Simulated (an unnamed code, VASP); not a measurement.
## Two plane-wave programs on Rb

INCAR

```
PREC = Accurate ; ENCUT = 520
EDIFF = 1E-6 ; ISMEAR = -1
SIGMA = 0.05 ; LREAL = F
LASPH = T ; NELM = 80
ALGO = Normal ; ISIF = 2
LWAVE = F ; LCHARG = F
GGA = CA ; NBANDS = 10
```

The input KPOINTS:

```
regular mesh
0
Gamma
  10 10 10
```

Contents of POSCAR:

```
Rb
1.0
    3.9745026078      0.0000000000      0.0000000000
    0.0000000000      3.9745026078      0.0000000000
    0.0000000000      0.0000000000      3.9745026078
Rb
1
Direct
    0.0000000000      0.0000000000      0.0000000000
```

Input for the unnamed code:

```yaml
crystal:
  lattice:
    - [3.9745026078, 0.0, 0.0]
    - [0.0, 3.9745026078, 0.0]
    - [0.0, 0.0, 3.9745026078]
  atoms:
    - { symbol: Rb, position: [0.0, 0.0, 0.0] }
kpoints:
  mp_grid: { grid: [10, 10, 10] }
scf:
  occupations: { method: fermi_dirac, width: 0.05 }
hamiltonian:
  xc: lda
  pseudopotentials: { kind: paw }
output:
  forces: true
  stress: true
  eigenvalues: true
  populations: true
```

Change from the starting cell: volume scaled by 0.75, PAW files.

Alike in both runs: task single point; functional LDA; k mesh 10 × 10 × 10; occupations fermi-dirac, width 0.05 eV; no spin polarisation.

```csv
,VASP,unnamed code
version,VASP 6.6.1,unnamed code
potentials or method,"VASP PAW LDA potentials, release 64 (Rb_sv)","PAW with the unnamed code's default frozen-core files, scalar-relativistic"
plane-wave cutoff (eV),520,420
valence electrons in the cell,9,9
```

```csv
,VASP,unnamed code,unnamed code less VASP
pressure (GPa),1.5,1.5,0.00
```

LDA's correlation is that of Perdew and Zunger in VASP and of Perdew and Wang (1992) in the unnamed code.

Time and hardware:

- unnamed code: 2.8 s of wall time on 1 thread of an Arm Neoverse V1, started by `dft run input.yaml --threads 1 --pin off --max-ram 2048MiB --backend cpu --events-out ev --progress --plain --runs-dir out`.

Each run was timed once on a shared host, so it is rough. A run may also have computed things that aren't shown. The unnamed code was a development build.
